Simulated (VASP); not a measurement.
Here is a VASP 6.6.1 calculation.

INCAR

```
PREC     = Accurate       # precision mode
ENCUT    = 520            # plane-wave cutoff, eV
EDIFF    = 1E-6           # SCF threshold, eV
ISMEAR   = 0              # smearing method
SIGMA    = 0.05           # smearing width, eV
LREAL    = Auto         
LASPH    = T              # aspherical terms in the spheres
NELM     = 60             # most SCF steps
ALGO     = Normal         # electronic algorithm
ISIF     = 2              # what is computed and relaxed
LWAVE    = F              # write WAVECAR
LCHARG   = F              # write CHGCAR
GGA      = PE             # functional
NBANDS   = 98             # bands
KPAR     = 2
```

The input KPOINTS:

```
Automatic mesh
0
Gamma
  1 1 12
```

POSCAR

```
Sn11H10
1.0
   18.9000000000      0.0000000000      0.0000000000
    0.0000000000     21.3000000000      0.0000000000
    0.0000000000      0.0000000000      4.7222623884
Sn H
11 10
Direct
    0.5613499924      0.5003695066      0.0000000000
    0.6831659465      0.5793064387      0.0000000000
    0.4405276343      0.6535583345      0.5000000000
    0.4378440320      0.3444245264      0.5000000000
    0.5623130054      0.7313159098      0.5000000000
    0.5586170144      0.4243396290      0.5000000000
    0.6840564827      0.6541667091      0.5000000000
    0.3168841430      0.4235165564      0.5000000000
    0.3168153226      0.4985046021      0.0000000000
    0.4381597214      0.5776650350      0.0000000000
    0.4379109457      0.2695521116      0.0000000000
    0.7580805962      0.5317835119      0.0000000000
    0.3652151854      0.7007028315      0.5000000000
    0.5620590052      0.7796941321      0.2057363016
    0.5620590052      0.7796941321      0.7942636984
    0.6340047380      0.3771972194      0.5000000000
    0.7594278408      0.7011450085      0.5000000000
    0.2415710575      0.3763745775      0.5000000000
    0.2416180254      0.5457831028      0.0000000000
    0.5114910737      0.2208941549      0.0000000000
    0.3645865366      0.2205430445      0.0000000000
```

Potentials or basis: VASP PAW PBE potentials, release 64 (Sn_d, H).

The run is started by

```console
$ cat potpaw_PBE.64/Sn_d/POTCAR potpaw_PBE.64/H/POTCAR > POTCAR
$ mpirun -np 2 vasp_std > vasp.out
```

Problem. What does it give for the band gap on the k mesh?

Solution. 1.11 eV.

Problem. Estimate the largest force.

Solution. 0.030 eV/Å.

Forces on the atoms (eV/Å):
```
Sn   0.002 -0.012  0.000
Sn   0.021 -0.009  0.000
Sn  -0.012 -0.008  0.000
Sn   0.000 -0.007  0.000
Sn  -0.004  0.028  0.000
Sn   0.019 -0.016  0.000
Sn   0.015 -0.004  0.000
Sn  -0.029 -0.010  0.000
Sn  -0.010  0.003  0.000
Sn   0.000  0.026  0.000
Sn   0.005 -0.015  0.000
H   -0.016  0.013  0.000
H    0.013 -0.008  0.000
H   -0.001 -0.011  0.020
H   -0.001 -0.011 -0.020
H   -0.015  0.014  0.000
H   -0.015 -0.008  0.000
H    0.014  0.013  0.000
H    0.014 -0.009  0.000
H   -0.015  0.015  0.000
H    0.014  0.015  0.000
```

Caveat: spin-orbit coupling is left out, which moves the levels of the heavy elements.

The PBE single point behind this (21 atoms in its input) took 28 min (wall time) on 2 MPI ranks of Intel Xeon 6975P-C (Granite Rapids). The host was shared with other jobs, which can slow a run.
